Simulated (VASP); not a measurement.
# Co: single point with r2SCAN

The system is Co.

```
CELL_PARAMETERS angstrom
-2.12011 2.12004 1.21278
2.12004 -2.12011 1.21278
2.12040 2.12040 -1.21290
ATOMIC_POSITIONS crystal
Co 0.99999 0.00001 0.00000
Co 0.75001 0.24999 0.50000
```

```json
{
 "Program": "VASP 6.6.1",
 "Task": "single point",
 "Functional": "r2SCAN",
 "Potentials or basis": "VASP PAW PBE potentials, release 64 (Co)",
 "Cutoff": "520 eV",
 "k mesh": "15 × 15 × 10",
 "Occupations": "fermi-dirac, width 0.1 eV",
 "Spin": "no spin polarisation"
}
```

* Pressure: 0.1 GPa
* Band gap on the k mesh: zero (bands 9 and 10 overlap by 1.37 eV)

Levels at points of the mesh, in eV from the Fermi level:
| k point | band 5 | band 6 | band 7 | band 8 | band 9 | band 10 | band 11 | band 12 | band 13 | band 14 |
| --- | --- | --- | --- | --- | --- | --- | --- | --- | --- | --- |
| (0.00, 0.00, 0.00) | -2.41 | -0.74 | -0.74 | -0.66 | -0.66 | 0.60 | 1.32 | 7.79 | 7.79 | 14.21 |
| (0.00, 0.00, 0.50) | -2.33 | -2.33 | -0.88 | -0.88 | 0.00 | 0.00 | 0.39 | 0.39 | 14.73 | 14.73 |

Wall time 6.9 min on 1 thread of Intel(R) Xeon(R) 6975P-C (Granite Rapids), with other jobs on the host, peak memory 0.42 GiB.

Caveat: the PAW data sets were made with another functional, which shifts forces and pressure a little; the run has no spin polarisation. Spin polarisation is off, so any magnetic state and its effect on volume and gap are missing.
